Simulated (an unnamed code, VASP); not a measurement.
## Two plane-wave programs on AlN

```
Al N
1.0
     3.15183    0.00655    0.00128
    -1.57025    2.66959    0.00347
     0.00206    0.00761    5.04166
Al N
2 2
Cartesian
  0.0839 1.7129 0.1475
  1.4118 1.0716 2.3894
  0.0871 1.8985 1.8971
  1.5839 0.6827 4.4993
```

Change from the starting cell: all atoms moved at random (sigma 0.15 Å a component), cell strained at random (sigma 0.01).

Alike in both runs: task single point; functional PBE; k mesh 12 × 12 × 6; occupations gaussian, width 0.05 eV; no spin polarisation.

|  | VASP | unnamed code |
| --- | --- | --- |
| version | VASP 6.6.1 | unnamed code |
| potentials or method | VASP PAW PBE potentials, release 64 (Al, N) | scalar-relativistic, plane waves, PAW |
| plane-wave cutoff (eV) | 520 | 420 |
| valence electrons in the cell | 16 | 16 |

|  | VASP | unnamed code | unnamed code less VASP |
| --- | --- | --- | --- |
| gap on the k mesh at the Fermi level (eV) | 2.91 | 2.89 | -0.018 |
| least direct gap on the mesh (eV) | 2.91 | 2.90 | -0.017 |
| pressure (GPa) | 12.7 | 12.9 | +0.12 |
| traceless stress, the component that is largest in VASP (GPa) | -15.29 | -15.16 | +0.135 |
| rms of the force components (eV/Å) | 3.326 | 3.309 | -0.0170 |

Atom by atom the forces differ by 0.019 eV/Å (rms over components). The functional is the same, so the differences come from potentials, cutoffs and numerics.

How long it took:

- unnamed code: 8.4 s of wall time on 2 threads of an AMD EPYC 7R43 (Zen 3), started by `dft run input.yaml --threads 2 --pin off --max-ram 5120MiB --backend cpu --events-out ev --progress --plain --runs-dir out`.

Each run was timed once on a shared host, so it is rough. A run may also have computed things that aren't shown. The unnamed code was a development build. These times show the scale of the cost.
